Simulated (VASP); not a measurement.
# Co (P6_3/mmc) in VASP: single point with PBE

Aim: the single point of Co with PBE.

Program: VASP 6.6.1. These are calculated values, not measurements. Logs are shortened: lines on timing, memory, paths and dates and some standing lists are left out, and cuts for length are marked.

## 1. The cell of the first run

The structure is hexagonal, space group P6_3/mmc (No. 194). Conventional cell: a = 2.504 Å, b = 2.504 Å, c = 4.064 Å, α = 90.00°, β = 90.00°, γ = 120.00°. Within 3.3 Å of Co (site symmetry -6m2) lie 12 Co at 2.49 to 2.50 Å.

## 2. Single point, PBE, non-collinear spin, typed start

INCAR reads:

```
ALGO = Normal
EDIFF = 1E-6
ENCUT = 600
GGA = PE
GGA_COMPAT = False
ISIF = 2
ISMEAR = 0
LASPH = True
LCHARG = False
LMAXMIX = 4
LNONCOLLINEAR = True
LORBIT = 11
LREAL = False
LWAVE = False
MAGMOM = 1.784 0 0.242 -1.784 0 0.242
NBANDS = 30
NELM = 200
PREC = Accurate
SIGMA = 0.1
```

KPOINTS reads:

```
k-points
0
Gamma
  4 4 2
```

POSCAR reads:

```
Co
1.0
    2.5041914932      0.0000000000      0.0000000000
   -1.2520957466      2.1686934488      0.0000000000
    0.0000000000      0.0000000000      4.0644416377
Co
2
Direct
    0.3333333330      0.6666666670      0.2500000000
    0.6666666670      0.3333333330      0.7500000000
```

Potentials or basis: VASP PAW PBE potentials, release 64 (Co).

Command:

```sh
$ cat potpaw_PBE.64/Co/POTCAR > POTCAR
$ mpirun -np 1 vasp_ncl > vasp.out
```

OUTCAR:

```text
EDIFF = 1E-6
   ENCUT = 600
   GGA = PE
   ISIF = 2
   ISMEAR = 0
   LASPH = True
   LNONCOLLINEAR = True
   LORBIT = 11
   LREAL = False
   NELM = 200
   PREC = Accurate

 ion  position               nearest neighbor table
   1  0.333  0.667  0.250-   2 2.49   2 2.49   2 2.49   2 2.49   2 2.49   2 2.49
   2  0.667  0.333  0.750-   1 2.49   1 2.49   1 2.49   1 2.49   1 2.49   1 2.49

  LATTYP: Found a hexagonal cell.
 ALAT       =     2.5041914932
 C/A-ratio  =     1.6230554447

  Lattice vectors:

 A1 = (   2.5041914932,   0.0000000000,   0.0000000000)
 A2 = (  -1.2520957466,   2.1686934488,   0.0000000000)
 A3 = (   0.0000000000,   0.0000000000,   4.0644416377)

Analysis of symmetry for initial positions (statically):
=====================================================================
 Subroutine PRICEL returns:
 Original cell was already a primitive cell.

 Routine SETGRP: Setting up the symmetry group for a
 hexagonal supercell.

 Subroutine GETGRP returns: Found 24 space group operations
 (whereof 12 operations were pure point group operations)
 out of a pool of 24 trial point group operations.

The static configuration has the point symmetry D_3d.
 The point group associated with its full space group is D_6h.

Analysis of symmetry for dynamics (positions and initial velocities):
=====================================================================
 Subroutine PRICEL returns:
 Original cell was already a primitive cell.

 Routine SETGRP: Setting up the symmetry group for a
 hexagonal supercell.

 Subroutine GETGRP returns: Found 24 space group operations
 (whereof 12 operations were pure point group operations)
 out of a pool of 24 trial point group operations.

The dynamic configuration has the point symmetry D_3d.
 The point group associated with its full space group is D_6h.

Analysis of structural, dynamic, and magnetic symmetry:
=====================================================================
 Subroutine PRICEL returns:
 Original cell was already a primitive cell.

 Routine SETGRP: Setting up the symmetry group for a
 hexagonal supercell.

 Subroutine GETGRP returns: Found  2 space group operations
 (whereof  1 operations were pure point group operations)
 out of a pool of 24 trial point group operations.

The overall configuration has the point symmetry C_1 .
 The point group associated with its full space group is C_2 .

 Subroutine INISYM returns: Found  2 space group operations
 (whereof  1 operations are pure point group operations),
 and found     1 'primitive' translations

----------------------------------------------------------------------------------------

                                     Primitive cell

  volume of cell :      22.0733

  direct lattice vectors                    reciprocal lattice vectors
     2.504191493  0.000000000  0.000000000     0.399330484  0.230553562  0.000000000
    -1.252095747  2.168693449  0.000000000     0.000000000  0.461107124  0.000000000
     0.000000000  0.000000000  4.064441638     0.000000000  0.000000000  0.246036255

  length of vectors
     2.504191493  2.504191493  4.064441638     0.461107124  0.461107124  0.246036255

  position of ions in fractional coordinates (direct lattice)
     0.333333333  0.666666667  0.250000000
     0.666666667  0.333333333  0.750000000

  ion indices of the primitive-cell ions
   primitive index   ion index
                 1           1
                 2           2

----------------------------------------------------------------------------------------

 KPOINTS: k-points

Automatic generation of k-mesh.
 Grid dimensions read from file:
 generate k-points for:    4    4    2

 Generating k-lattice:

  Cartesian coordinates                     Fractional coordinates (reciprocal lattice)
     0.099832621  0.057638391  0.000000000     0.250000000  0.000000000  0.000000000
     0.000000000  0.115276781  0.000000000     0.000000000  0.250000000  0.000000000
     0.000000000  0.000000000  0.123018128     0.000000000  0.000000000  0.500000000

  Length of vectors
     0.115276781  0.115276781  0.123018128

  Shift w.r.t. Gamma in fractional coordinates (k-lattice)
     0.000000000  0.000000000  0.000000000

 Subroutine IBZKPT returns following result:
 ===========================================

 Found     20 irreducible k-points:

 Following reciprocal coordinates:
            Coordinates               Weight
  0.000000  0.000000  0.000000      1.000000
  0.250000  0.000000  0.000000      2.000000
  0.000000  0.250000  0.000000      2.000000
 -0.250000  0.250000  0.000000      2.000000
  0.500000  0.000000  0.000000      1.000000
  0.000000  0.500000  0.000000      1.000000
[... 12 lines left out ...]
 -0.250000  0.500000  0.500000      2.000000
  0.500000  0.250000  0.500000      2.000000
   k-points           NKPTS =     20   k-points in BZ     NKDIM =     20   number of bands    NBANDS=     30
   number of dos      NEDOS =    301   number of ions     NIONS =      2
   total plane-waves  NPLWV =  12800
   dimension x,y,z NGX =    20 NGY =   20 NGZ =   32
   dimension x,y,z NGXF=    40 NGYF=   40 NGZF=   64
   ions per type =               2
   NGX,Y,Z   is equivalent  to a cutoff of  13.28, 13.28, 13.09 a.u.
   NGXF,Y,Z  is equivalent  to a cutoff of  26.55, 26.55, 26.18 a.u.
 SYSTEM =  unknown system
   PREC   = accura    normal or accurate (medium, high low for compatibility)
   ISTART =      0    job   : 0-new  1-cont  2-samecut
   ICHARG =      2    charge: 1-file 2-atom 10-const
   ISPIN  =      1    spin polarized calculation?
   LNONCOLLINEAR =      T non collinear calculations
   LSORBIT =      F    spin-orbit coupling
   LASPH  =      T    aspherical Exc in radial PAW
   ENCUT  =  600.0 eV  44.10 Ry    6.64 a.u.   5.00  5.00  8.12*2*pi/ulx,y,z
   NELM   =    200;   NELMIN=  2; NELMDL= -5     # of ELM steps
   EDIFF  = 0.1E-05   stopping-criterion for ELM
   LREAL  =      F    real-space projection
   EDIFFG = 0.1E-04   stopping-criterion for IOM
   NSW    =      0    number of steps for IOM
   IBRION =     -1    ionic relax: 0-MD 1-quasi-New 2-CG
   NFREE  =      0    steps in history (QN), initial steepest desc. (CG)
   ISIF   =      2    stress and relaxation
   ISYM   =      2    0-nonsym 1-usesym 2-fastsym
   POTIM  = 0.5000    time-step for ionic-motion
   TEBEG  =    0.0;   TEEND  =   0.0 temperature during run
   PSTRESS=    0.0 pullay stress
   NELECT =      18.0000    total number of electrons
   NUPDOWN=      -1.0000    fix difference up-down
   EMIN   =  10.00;   EMAX   =-10.00  energy-range for DOS
   EFERMI =   0.00;   METHOD = LEGACY
   ISMEAR =     0;   SIGMA  =   0.10  broadening in eV -4-tet -1-fermi 0-gaus
   EFERMI_NEDOS =   21; number of points for ismear=-14 and -15
   IALGO  =     38    algorithm
   IMIX   =      4    mixing-type and parameters
     AMIX     =   0.40;   BMIX     =  1.00
     AMIX_MAG =   1.60;   BMIX_MAG =  1.00
  volume/ion in A,a.u.               =      11.04        74.48
  Fermi-wavevector in a.u.,A,eV,Ry     =   1.529479  2.890296 31.828183  2.339305
  Thomas-Fermi vector in A             =   2.637094
   LORBIT       =     11    0 simple, 1 ext, 2 COOP (PROOUT), +10 PAW based schemes
   GGA     = PE    functional components
   LHFCALC =     F    Hartree Fock is set to
   AEXX    =    0.0000 exact exchange contribution
   IVDW    =     0    specifies the selected vdW correction
   LEPSILON=     F    determine dielectric tensor
   LRPA    =     F    only Hartree local field effects (RPA)
 Gauss-broadening in eV      SIGMA  =   0.10
  energy-cutoff  :      600.00
  volume of cell :       22.07
 maximum number of plane-waves:      1498
   NGX =  9   NGY =  9   NGZ = 17

 number of electron      17.9999997 magnetization       0.0000000      0.0000000      0.0883122

 number of electron      17.9999997 magnetization      -0.0000000      0.0000000      0.0059190

 number of electron      17.9999997 magnetization      -0.0000000     -0.0000000      0.0049268

 Free energy of the ion-electron system (eV)
  ---------------------------------------------------
  ext. energy  EPLUGINS =         0.00000000
  ---------------------------------------------------
  free energy    TOTEN  =       -13.71806312 eV

  energy without entropy =      -13.69396529  energy(sigma->0) =      -13.70601420

 E-fermi :  10.0420     XC(G=0): -13.3176

 val. band max:       10.0021666066   @ k =   0.0000   0.0000   0.0000
 cond. band min:      10.0583321451   @ k =   0.5000   0.2500   0.0000
 fundamental gap:      0.0561655385
 Fermi energy:        10.0419937079

 k-point     1 :       0.0000    0.0000    0.0000
  band No.  band energies     occupation
      1       1.1911      1.00000
      2       1.1964      1.00000
      3       5.4011      1.00000
      4       5.4018      1.00000
      5       8.1395      1.00000
      6       8.1395      1.00000
[... 22 lines left out ...]
     29      34.4670      0.00000
     30      34.4697      0.00000
[... 596 lines left out ...]
  band No.  band energies     occupation
      1       6.1863      1.00000
      2       6.1864      1.00000
      3       6.1896      1.00000
      4       6.1897      1.00000
      5       7.3205      1.00000
      6       7.3206      1.00000
[... 22 lines left out ...]
     29      21.5760      0.00000
     30      21.5762      0.00000

------------------------ aborting loop because EDIFF is reached ----------------------------------------

  FORCE on cell =-STRESS in cart. coord.  units (eV):
  Direction    XX          YY          ZZ          XY          YZ          ZX
  --------------------------------------------------------------------------------------
  -------------------------------------------------------------------------------------
  Total       -2.6549267     -2.6549806     -1.5299169      0.0001628      0.0000000      0.0000000
  in kB     -192.7065695   -192.7104863   -111.0482806      0.0118178      0.0000000      0.0000000
  external PRESSURE =    -165.4884455 kB  Pullay stress =       0.0000000 kB

 VOLUME and BASIS-vectors are now :
 -----------------------------------------------------------------------------
  energy-cutoff  :      600.00
  volume of cell :       22.07
      direct lattice vectors                 reciprocal lattice vectors
     2.504191493  0.000000000  0.000000000     0.399330484  0.230553562  0.000000000
    -1.252095747  2.168693449  0.000000000     0.000000000  0.461107124  0.000000000
     0.000000000  0.000000000  4.064441638     0.000000000  0.000000000  0.246036255

 POSITION                                       TOTAL-FORCE (eV/Angst)
 -----------------------------------------------------------------------------------
     -0.00000      1.44580      1.01611         0.000009      0.000021      0.000000
      1.25210      0.72290      3.04833        -0.000009     -0.000021      0.000000
 -----------------------------------------------------------------------------------
    total drift:                               -0.000000      0.000000     -0.000075

  FREE ENERGIE OF THE ION-ELECTRON SYSTEM (eV)
  ---------------------------------------------------
  free  energy   TOTEN  =       -13.7180631163 eV

  energy  without entropy=      -13.6939652871  energy(sigma->0) =      -13.70601420

 total charge

# of ion       s       p       d       tot
------------------------------------------
    1        0.471   0.493   7.277   8.241
    2        0.471   0.493   7.277   8.241
--------------------------------------------------
tot          0.942   0.985  14.553  16.481

 magnetization (x)

# of ion       s       p       d       tot
------------------------------------------
    1        0.000   0.000  -0.000  -0.000
    2       -0.000  -0.000   0.000   0.000
--------------------------------------------------
tot          0.000   0.000   0.000   0.000

 magnetization (y)

# of ion       s       p       d       tot
------------------------------------------
    1       -0.000  -0.000   0.001   0.001
    2        0.000   0.000  -0.001  -0.001
--------------------------------------------------
tot          0.000   0.000   0.000   0.000

 magnetization (z)

# of ion       s       p       d       tot
------------------------------------------
    1        0.000   0.000  -0.001  -0.000
    2        0.000   0.000  -0.001  -0.000
--------------------------------------------------
tot          0.000   0.001  -0.001  -0.001
```

Run time: 2.5 min. Hardware: 1 thread of Intel Xeon 8481C, shared host; peak memory 0.21 GiB.

What came out:

```
Free energy                                           : -13.7181 eV
Pressure                                              : -16.5 GPa
Band gap on the k mesh                                : zero (bands 18 and 19 overlap by 0.91 eV)
Net moment                                            : 0.00 μB per cell
Valence electrons inside the program's atomic spheres : Co 8.24
```

Stress tensor (GPa, compression positive):
```
-19.27   0.00   0.00
  0.00 -19.27   0.00
  0.00   0.00 -11.10
```

Levels at points of the mesh, in eV from the Fermi level:
```tsv
k point	band 13	band 14	band 15	band 16	band 17	band 18	band 19	band 20
(0.00, 0.00, 0.00)	-1.52	-1.52	-1.15	-1.15	-1.15	-1.15	-0.19	-0.18
(0.50, 0.00, 0.00)	-1.50	-1.50	0.11	0.11	0.19	0.19	0.26	0.26
(0.00, 0.50, 0.00)	-1.50	-1.50	0.11	0.11	0.19	0.19	0.26	0.26
(0.50, 0.50, 0.00)	-1.50	-1.50	0.11	0.11	0.19	0.19	0.26	0.26
(0.00, 0.00, 0.50)	-1.90	-1.90	-1.90	-1.90	-0.35	-0.35	-0.35	-0.35
(0.50, 0.00, 0.50)	-0.44	-0.44	-0.44	-0.44	0.20	0.20	0.20	0.20
(0.00, 0.50, 0.50)	-0.44	-0.44	-0.44	-0.44	0.20	0.20	0.20	0.20
(0.50, 0.50, 0.50)	-0.44	-0.44	-0.44	-0.44	0.20	0.20	0.20	0.20
```

Moments on the atoms (μB; x, y, z):
```
Co  0.00 0.00 0.00
Co  0.00 0.00 0.00
```

Caveat: the k points lie up to 0.77 Å⁻¹ apart, too coarse for converged energies and pressures of a metal.

The gap in the log of VASP goes by the Fermi energy; the results here count the filled bands.